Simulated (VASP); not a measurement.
Input of a VASP 6.6.1 run:

INCAR

```
PREC     = Accurate       # precision mode
ENCUT    = 600            # plane-wave cutoff, eV
EDIFF    = 1E-6           # SCF threshold, eV
ISMEAR   = 0              # smearing method
SIGMA    = 0.01           # smearing width, eV
LREAL    = False          # projectors in reciprocal space
LASPH    = True           # aspherical terms in the spheres
NELM     = 120            # most SCF steps
ALGO     = Normal         # electronic algorithm
ISIF     = 2              # what is computed and relaxed
LWAVE    = False          # write WAVECAR
LCHARG   = False          # write CHGCAR
GGA      = PS             # functional
IVDW     = 13             # dispersion correction
NBANDS   = 28             # bands
GGA_COMPAT= False
```

The input KPOINTS:

```
Automatic mesh
0
Gamma
  6 6 6
```

POSCAR

```
SrTiO3
1.0
    3.8911207738      0.0000000000      0.0000000000
    0.0000000000      3.8911207738      0.0000000000
    0.0000000000      0.0000000000      3.8911207738
Sr Ti O
1 1 3
Direct
    0.5000000000      0.5000000000      0.5000000000
    0.0000000000      0.0000000000      0.0000000000
    0.5000000000      0.0000000000      0.0000000000
    0.0000000000      0.5000000000      0.0000000000
    0.0000000000      0.0000000000      0.5000000000
```

Potentials or basis: VASP PAW PBE potentials, release 64 (Sr_sv, Ti_sv, O).

Command:

```console
$ cat potpaw_PBE.64/Sr_sv/POTCAR potpaw_PBE.64/Ti_sv/POTCAR potpaw_PBE.64/O/POTCAR > POTCAR
$ mpirun -np 1 vasp_std > vasp.out
```

Estimate the band gap on the k mesh.

1.82 eV (least direct gap 2.17 eV).

What does it give for the pressure?

-1.2 GPa.

What does it give for the dispersion energy per atom?

-0.114 eV.

Caveat: the PAW data sets were made with another functional, which shifts forces and pressure a little. Expect the measured gap to be larger: semilocal functionals such as PBEsol lack the derivative discontinuity.

Timing: the PBEsol+D4 single point behind this (5 atoms in its input) took 49 s of wall time on one MPI rank of Intel Xeon 8481C. The host was shared with other jobs, which can slow a run.
